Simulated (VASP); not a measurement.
# NaHgH3 (Pm-3m) in VASP: single point with r2SCAN+rVV10

Aim: the single point of NaHgH3 with r2SCAN+rVV10.

Everything below comes from runs of VASP 6.6.1. Logs are shortened: lines on timing, memory, paths and dates and some standing lists are left out, and cuts for length are marked.

## Step 1: The cell of the first run

It takes space group Pm-3m (No. 221, cubic). Conventional cell: a = 3.932 Å, b = 3.932 Å, c = 3.932 Å, α = 90.00°, β = 90.00°, γ = 90.00°. Within 3.7 Å of Na (site symmetry m-3m) lie 12 H at 2.78 Å and 8 Hg at 3.41 Å. Hg (site symmetry m-3m) has 6 H at 1.97 Å within 2.6 Å. Within 2.6 Å of H (site symmetry 4/mmm) lie 2 Hg at 1.97 Å.

## Step 2: Single point, r2SCAN+rVV10

Contents of POSCAR:

```
NaHgH3
1.0
    3.9322229680      0.0000000000      0.0000000000
    0.0000000000      3.9322229680      0.0000000000
    0.0000000000      0.0000000000      3.9322229680
Na Hg H
1 1 3
Direct
    0.0000000000      0.0000000000      0.0000000000
    0.5000000000      0.5000000000      0.5000000000
    0.0000000000      0.5000000000      0.5000000000
    0.5000000000      0.0000000000      0.5000000000
    0.5000000000      0.5000000000      0.0000000000
```

Contents of INCAR.step1:

```
  ALGO = Normal
  EDIFF = 1E-5
  ENCUT = 550
  GGA = PE
  GGA_COMPAT = False
  ISMEAR = -1
  LASPH = True
  LCHARG = False
  LREAL = False
  LWAVE = True
  NBANDS = 19
  NELM = 120
  PREC = Accurate
  SIGMA = 0.03
```

Contents of INCAR.step2:

```
  ALGO = Normal
  BPARAM = 11.95
  CPARAM = 0.0093
  EDIFF = 1E-6
  ENCUT = 550
  GGA_COMPAT = False
  ISIF = 2
  ISMEAR = -1
  ISTART = 1
  IVDW_NL = 2
  LASPH = True
  LCHARG = False
  LMIXTAU = True
  LREAL = False
  LUSE_VDW = True
  LWAVE = False
  METAGGA = R2SCAN
  NBANDS = 19
  NELM = 120
  PREC = Accurate
  SIGMA = 0.03
```

Contents of KPOINTS:

```
k-points
0
Gamma
  6 6 6
```

Potentials or basis: VASP PAW PBE potentials, release 64 (Na_pv, Hg, H).

On the command line:

```
> cat potpaw_PBE.64/Na_pv/POTCAR potpaw_PBE.64/Hg/POTCAR potpaw_PBE.64/H/POTCAR > POTCAR
> cp INCAR.step1 INCAR
> mpirun -np 1 vasp_std > vasp.out
> cp INCAR.step2 INCAR
> mpirun -np 1 vasp_std > vasp.out
```

OUTCAR:

```text
BPARAM = 11.95
   EDIFF = 1E-6
   ENCUT = 550
   ISIF = 2
   ISMEAR = -1
   ISTART = 1
   IVDW_NL = 2
   LASPH = True
   LREAL = False
   METAGGA = R2SCAN
   NELM = 120
   PREC = Accurate

 ion  position               nearest neighbor table
   1  0.000  0.000  0.000-
   2  0.500  0.500  0.500-   3 1.97   4 1.97   5 1.97   5 1.97   4 1.97   3 1.97
   3  0.000  0.500  0.500-   2 1.97   2 1.97
   4  0.500  0.000  0.500-   2 1.97   2 1.97
   5  0.500  0.500  0.000-   2 1.97   2 1.97

  LATTYP: Found a simple cubic cell.
 ALAT       =     3.9322229680

  Lattice vectors:

 A1 = (   3.9322229680,   0.0000000000,   0.0000000000)
 A2 = (   0.0000000000,   3.9322229680,   0.0000000000)
 A3 = (   0.0000000000,   0.0000000000,   3.9322229680)

Analysis of symmetry for initial positions (statically):
=====================================================================
 Subroutine PRICEL returns:
 Original cell was already a primitive cell.

 Routine SETGRP: Setting up the symmetry group for a
 simple cubic supercell.

 Subroutine GETGRP returns: Found 48 space group operations
 (whereof 48 operations were pure point group operations)
 out of a pool of 48 trial point group operations.

The static configuration has the point symmetry O_h .

Analysis of symmetry for dynamics (positions and initial velocities):
=====================================================================
 Subroutine PRICEL returns:
 Original cell was already a primitive cell.

 Routine SETGRP: Setting up the symmetry group for a
 simple cubic supercell.

 Subroutine GETGRP returns: Found 48 space group operations
 (whereof 48 operations were pure point group operations)
 out of a pool of 48 trial point group operations.

The dynamic configuration has the point symmetry O_h .

 Subroutine INISYM returns: Found 48 space group operations
 (whereof 48 operations are pure point group operations),
 and found     1 'primitive' translations

----------------------------------------------------------------------------------------

                                     Primitive cell

  volume of cell :      60.8015

  direct lattice vectors                    reciprocal lattice vectors
     3.932222968  0.000000000  0.000000000     0.254309079  0.000000000  0.000000000
     0.000000000  3.932222968  0.000000000     0.000000000  0.254309079  0.000000000
     0.000000000  0.000000000  3.932222968     0.000000000  0.000000000  0.254309079

  length of vectors
     3.932222968  3.932222968  3.932222968     0.254309079  0.254309079  0.254309079

  position of ions in fractional coordinates (direct lattice)
     0.000000000  0.000000000  0.000000000
     0.500000000  0.500000000  0.500000000
     0.000000000  0.500000000  0.500000000
     0.500000000  0.000000000  0.500000000
     0.500000000  0.500000000  0.000000000

  ion indices of the primitive-cell ions
   primitive index   ion index
                 1           1
                 2           2
                 3           3
                 4           4
                 5           5

----------------------------------------------------------------------------------------

 KPOINTS: k-points

Automatic generation of k-mesh.
 Grid dimensions read from file:
 generate k-points for:    6    6    6

 Generating k-lattice:

  Cartesian coordinates                     Fractional coordinates (reciprocal lattice)
     0.042384846  0.000000000  0.000000000     0.166666667  0.000000000  0.000000000
     0.000000000  0.042384846  0.000000000     0.000000000  0.166666667  0.000000000
     0.000000000  0.000000000  0.042384846     0.000000000  0.000000000  0.166666667

  Length of vectors
     0.042384846  0.042384846  0.042384846

  Shift w.r.t. Gamma in fractional coordinates (k-lattice)
     0.000000000  0.000000000  0.000000000

 Subroutine IBZKPT returns following result:
 ===========================================

 Found     20 irreducible k-points:

 Following reciprocal coordinates:
            Coordinates               Weight
  0.000000  0.000000  0.000000      1.000000
  0.166667  0.000000  0.000000      6.000000
  0.333333  0.000000  0.000000      6.000000
  0.500000  0.000000  0.000000      3.000000
  0.166667  0.166667  0.000000     12.000000
  0.333333  0.166667  0.000000     24.000000
[... 12 lines left out ...]
  0.500000  0.500000  0.333333      6.000000
  0.500000  0.500000  0.500000      1.000000
   k-points           NKPTS =     20   k-points in BZ     NKDIM =     20   number of bands    NBANDS=     19
   number of dos      NEDOS =    301   number of ions     NIONS =      5
   total plane-waves  NPLWV =  27000
   dimension x,y,z NGX =    30 NGY =   30 NGZ =   30
   dimension x,y,z NGXF=    60 NGYF=   60 NGZF=   60
   ions per type =               1   1   3
   NGX,Y,Z   is equivalent  to a cutoff of  12.68, 12.68, 12.68 a.u.
   NGXF,Y,Z  is equivalent  to a cutoff of  25.37, 25.37, 25.37 a.u.
 SYSTEM =  unknown system
   PREC   = accura    normal or accurate (medium, high low for compatibility)
   ISTART =      1    job   : 0-new  1-cont  2-samecut
   ICHARG =      0    charge: 1-file 2-atom 10-const
   ISPIN  =      1    spin polarized calculation?
   LNONCOLLINEAR =      F non collinear calculations
   LSORBIT =      F    spin-orbit coupling
   LASPH  =      T    aspherical Exc in radial PAW
   ENCUT  =  550.0 eV  40.42 Ry    6.36 a.u.   7.52  7.52  7.52*2*pi/ulx,y,z
   NELM   =    120;   NELMIN=  2; NELMDL=  0     # of ELM steps
   EDIFF  = 0.1E-05   stopping-criterion for ELM
   LREAL  =      F    real-space projection
   EDIFFG = 0.1E-04   stopping-criterion for IOM
   NSW    =      0    number of steps for IOM
   IBRION =     -1    ionic relax: 0-MD 1-quasi-New 2-CG
   NFREE  =      0    steps in history (QN), initial steepest desc. (CG)
   ISIF   =      2    stress and relaxation
   ISYM   =      2    0-nonsym 1-usesym 2-fastsym
   POTIM  = 0.5000    time-step for ionic-motion
   TEBEG  =    0.0;   TEEND  =   0.0 temperature during run
   PSTRESS=    0.0 pullay stress
   NELECT =      22.0000    total number of electrons
   NUPDOWN=      -1.0000    fix difference up-down
   EMIN   =  10.00;   EMAX   =-10.00  energy-range for DOS
   EFERMI =   0.00;   METHOD = LEGACY
   ISMEAR =    -1;   SIGMA  =   0.03  broadening in eV -4-tet -1-fermi 0-gaus
   EFERMI_NEDOS =   21; number of points for ismear=-14 and -15
   IALGO  =     38    algorithm
   IMIX   =      4    mixing-type and parameters
     AMIX     =   0.40;   BMIX     =  1.00
     AMIX_MAG =   1.60;   BMIX_MAG =  1.00
  volume/ion in A,a.u.               =      12.16        82.06
  Fermi-wavevector in a.u.,A,eV,Ry     =   1.166570  2.204498 18.515982  1.360886
  Thomas-Fermi vector in A             =   2.303082
   LORBIT       =      0    0 simple, 1 ext, 2 COOP (PROOUT), +10 PAW based schemes
   METAGGA = R2SCAN    functional components
   LHFCALC =     F    Hartree Fock is set to
   AEXX    =    0.0000 exact exchange contribution
   IVDW_NL    =     2    kernel type
   BPARAM     =11.9500
   IVDW    =     0    specifies the selected vdW correction
   LEPSILON=     F    determine dielectric tensor
   LRPA    =     F    only Hartree local field effects (RPA)
 non-spin polarized calculation
  energy-cutoff  :      550.00
  volume of cell :       60.80
 maximum number of plane-waves:      1800
   NGX = 15   NGY = 15   NGZ = 15

 number of electron      22.0000011 magnetization

 Free energy of the ion-electron system (eV)
  ---------------------------------------------------
  ext. energy  EPLUGINS =         0.00000000
  ---------------------------------------------------
  free energy    TOTEN  =       -61.95547560 eV

  energy without entropy =      -61.95207983  energy(sigma->0) =      -61.95377771

 E-fermi :   1.6602     XC(G=0):  -9.6943

 val. band max:        1.5856033781   @ k =   0.1667   0.1667   0.0000
 cond. band min:       1.6894389283   @ k =   0.5000   0.1667   0.0000
 fundamental gap:      0.1038355502
 Fermi energy:         1.6602407691

 k-point     1 :       0.0000    0.0000    0.0000
  band No.  band energies     occupation
      1     -24.1532      2.00000
      2     -24.1532      2.00000
      3     -24.1532      2.00000
      4      -8.2106      2.00000
      5      -7.5659      2.00000
      6      -7.5659      2.00000
[... 11 lines left out ...]
     18      13.4377      0.00000
     19      14.8066      0.00000

 k-point     2 :       0.1667    0.0000    0.0000
  band No.  band energies     occupation
      1     -24.1561      2.00000
      2     -24.1530      2.00000
      3     -24.1530      2.00000
      4      -8.0046      2.00000
      5      -7.5537      2.00000
      6      -7.3437      2.00000
[... 11 lines left out ...]
     18      13.3044      0.00000
     19      13.4588      0.00000

 k-point     3 :       0.3333    0.0000    0.0000
  band No.  band energies     occupation
      1     -24.1620      2.00000
      2     -24.1525      2.00000
      3     -24.1525      2.00000
      4      -7.7772      2.00000
      5      -7.5290      2.00000
      6      -6.3570      2.00000
[... 11 lines left out ...]
     18      11.5906      0.00000
     19      11.5906      0.00000

 k-point     4 :       0.5000    0.0000    0.0000
  band No.  band energies     occupation
      1     -24.1649      2.00000
      2     -24.1523      2.00000
      3     -24.1523      2.00000
      4      -7.7097      2.00000
      5      -7.5167      2.00000
      6      -5.8933      2.00000
[... 319 lines left out ...]
     18      14.1154      0.00000
     19      15.3528      0.00000

 k-point    19 :       0.5000    0.5000    0.3333
  band No.  band energies     occupation
      1     -24.1618      2.00000
      2     -24.1618      2.00000
      3     -24.1589      2.00000
      4      -6.3718      2.00000
      5      -6.1031      2.00000
      6      -6.0423      2.00000
[... 11 lines left out ...]
     18      14.5534      0.00000
     19      14.5837      0.00000

 k-point    20 :       0.5000    0.5000    0.5000
  band No.  band energies     occupation
      1     -24.1614      2.00000
      2     -24.1614      2.00000
      3     -24.1614      2.00000
      4      -6.0909      2.00000
      5      -6.0909      2.00000
      6      -6.0909      2.00000
[... 11 lines left out ...]
     18      15.2281      0.00000
     19      15.2281      0.00000

------------------------ aborting loop because EDIFF is reached ----------------------------------------

  FORCE on cell =-STRESS in cart. coord.  units (eV):
  Direction    XX          YY          ZZ          XY          YZ          ZX
  --------------------------------------------------------------------------------------
  -------------------------------------------------------------------------------------
  Total        0.0303222      0.0303222      0.0303222     -0.0000000     -0.0000000     -0.0000000
  in kB        0.7990198      0.7990198      0.7990198     -0.0000000     -0.0000000     -0.0000000
  external PRESSURE =       0.7990198 kB  Pullay stress =       0.0000000 kB

 VOLUME and BASIS-vectors are now :
 -----------------------------------------------------------------------------
  energy-cutoff  :      550.00
  volume of cell :       60.80
      direct lattice vectors                 reciprocal lattice vectors
     3.932222968  0.000000000  0.000000000     0.254309079  0.000000000  0.000000000
     0.000000000  3.932222968  0.000000000     0.000000000  0.254309079  0.000000000
     0.000000000  0.000000000  3.932222968     0.000000000  0.000000000  0.254309079

 POSITION                                       TOTAL-FORCE (eV/Angst)
 -----------------------------------------------------------------------------------
      0.00000      0.00000      0.00000         0.000000      0.000000      0.000000
      1.96611      1.96611      1.96611         0.000000      0.000000      0.000000
      0.00000      1.96611      1.96611         0.000000      0.000000      0.000000
      1.96611      0.00000      1.96611         0.000000      0.000000      0.000000
      1.96611      1.96611      0.00000         0.000000      0.000000      0.000000
 -----------------------------------------------------------------------------------
    total drift:                                0.000000      0.000000     -0.000000

  FREE ENERGIE OF THE ION-ELECTRON SYSTEM (eV)
  ---------------------------------------------------
  free  energy   TOTEN  =       -61.9554756016 eV

  energy  without entropy=      -61.9520798273  energy(sigma->0) =      -61.95377771
```

It took 2.6 min on 1 thread of Intel Xeon 8481C, shared host; peak memory 0.29 GiB.

Results:

* Free energy: -61.9555 eV
* Pressure: 0.1 GPa
* Band gap on the k mesh: zero (bands 11 and 12 overlap by 4.52 eV)

Levels at points of the mesh, in eV from the Fermi level:
| k point | band 8 | band 9 | band 10 | band 11 | band 12 | band 13 | band 14 | band 15 |
| --- | --- | --- | --- | --- | --- | --- | --- | --- |
| (0.00, 0.00, 0.00) | -7.41 | -7.41 | 1.33 | 1.33 | 3.49 | 3.49 | 3.49 | 5.77 |
| (0.50, 0.00, 0.00) | -7.39 | -6.64 | -5.58 | 1.69 | 4.60 | 4.90 | 4.90 | 6.99 |
| (0.50, 0.50, 0.00) | -7.50 | -5.27 | -4.96 | -4.96 | 2.86 | 5.22 | 6.49 | 6.49 |
| (0.50, 0.50, 0.50) | -7.49 | -4.52 | -4.52 | -4.52 | -2.83 | 4.27 | 4.27 | 4.27 |

Caveat: the PAW data sets were made with another functional, which shifts forces and pressure a little; spin-orbit coupling is left out, which moves the levels of the heavy elements.

The gap in the log of VASP goes by the Fermi energy; the results here count the filled bands.